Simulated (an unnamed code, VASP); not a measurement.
**One calculation of Cs4Au, two programs**

INCAR

```
SYSTEM = Cs4Au
PREC = Accurate ; ENCUT = 520
EDIFF = 1E-6 ; ISMEAR = 0
SIGMA = 0.1 ; LREAL = .FALSE.
LASPH = .TRUE. ; NELM = 80
ALGO = Fast ; ISIF = 2
LWAVE = .FALSE. ; LCHARG = .TRUE.
GGA = PE ; LELF = .TRUE.
LVHAR = .TRUE. ; NBANDS = 32
```

Contents of KPOINTS:

```
regular mesh
0
G
  6 6 6
  0 0 0
```

File POSCAR:

```
Cs4Au
1.0
   -4.5580266729      4.5580266729      4.5580266729
    4.5580266729     -4.5580266729      4.5580266729
    4.5580266729      4.5580266729     -4.5580266729
Cs Au
4 1
Direct
    0.0000000000      0.0000000000      0.5000000000
    0.5000000000      0.0000000000      0.0000000000
    0.0000000000      0.5000000000      0.0000000000
    0.5000000000      0.5000000000      0.5000000000
    0.0000000000      0.0000000000      0.0000000000
```

Input for the unnamed code:

```yaml
crystal:
  lattice:
    - [-4.5580266729, 4.5580266729, 4.5580266729]
    - [4.5580266729, -4.5580266729, 4.5580266729]
    - [4.5580266729, 4.5580266729, -4.5580266729]
  atoms:
    - { symbol: Cs, position: [0.0, 0.0, 0.5] }
    - { symbol: Cs, position: [0.5, 0.0, 0.0] }
    - { symbol: Cs, position: [0.0, 0.5, 0.0] }
    - { symbol: Cs, position: [0.5, 0.5, 0.5] }
    - { symbol: Au, position: [0.0, 0.0, 0.0] }
basis:
  ecutwfc: 420
kpoints:
  mp_grid: { grid: [6, 6, 6] }
hamiltonian:
  xc: pbe
scf:
  occupations: { method: gaussian, width: 0.1 }
output:
  forces: true
  stress: true
  eigenvalues: true
```

Alike in both runs: task single point; functional PBE; k mesh 6 × 6 × 6; occupations gaussian, width 0.1 eV; no spin polarisation.

|  | VASP | unnamed code |
| --- | --- | --- |
| version | VASP 6.6.1 | unnamed code |
| potentials or method | VASP PAW PBE potentials, release 64 (Cs_sv, Au) | scalar-relativistic, plane waves, PAW |
| plane-wave cutoff (eV) | 520 | 420 |
| valence electrons in the cell | 47 | 55 |

|  | VASP | unnamed code | unnamed code less VASP |
| --- | --- | --- | --- |
| gap on the k mesh at the Fermi level (eV) | none | none | - |
| pressure (GPa) | 0.1 | 0.1 | 0.00 |

A gap of «none» marks a metal or a gap that the smearing closes. The functional is the same, so the differences come from potentials, cutoffs and numerics. VASP's potentials hold 47 valence electrons a cell and the unnamed code's 55, so a difference there can come from the potentials and not from the codes.

Neither program's run includes spin-orbit coupling.

Time and hardware:

|  | unnamed code | VASP |
| --- | --- | --- |
| wall time | 16 s | not given |
| run on | 1 thread | 1 core |
| processor | Arm Neoverse V1 | virtual AMD Turin |
| launch command | `dft run input.yaml --threads 1 --pin off --max-ram 2048MiB --backend cpu --events-out ev --progress --plain --runs-dir out` | `mpirun -np 1 vasp_std > vasp.out` |

Each run was timed once on a shared host, so it is rough. A time includes anything else that the run computed. The unnamed code was a development build.
